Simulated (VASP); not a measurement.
A run of VASP 6.6.1:

INCAR

```
PREC = Accurate
ENCUT = 520
EDIFF = 1E-6
ISMEAR = 0
SIGMA = 0.1
LREAL = F
LASPH = T
NELM = 120
ALGO = Normal
ISIF = 2
LWAVE = F
LCHARG = F
LDIPOL = T
IDIPOL = 3
DIPOL = 0.5 0.5 0.343
GGA = PE
IVDW = 12
NBANDS = 16
GGA_COMPAT = F
NELMDL = -8
```

Contents of KPOINTS:

```
regular mesh
0
Gamma
  15 15 1
```

The input POSCAR:

```
C
1.0
    2.4657005786      0.0000000000      0.0000000000
   -1.2328502893      2.1353593392      0.0000000000
    0.0000000000      0.0000000000     17.5000000000
C
4
Direct
    0.3333333333      0.6666666667      0.2571428571
    0.6666666667      0.3333333333      0.2571428571
    0.3333333333      0.6666666667      0.4291428571
    0.6666666667      0.3333333333      0.4291428571
```

Potentials or basis: VASP PAW PBE potentials, release 64 (C).

Run with:

```sh
$ cat potpaw_PBE.64/C/POTCAR > POTCAR
$ mpirun -np 1 vasp_std > vasp.out
```

Hardware: 1 thread of Intel Xeon 8481C, with other jobs on the host.

Task: How long does it take, and how much memory?

Result: Run time: 64 s on 1 thread of Intel Xeon 8481C, on a shared host, peak memory 0.21 GiB. Counts: scf iterations 22, k points 27.
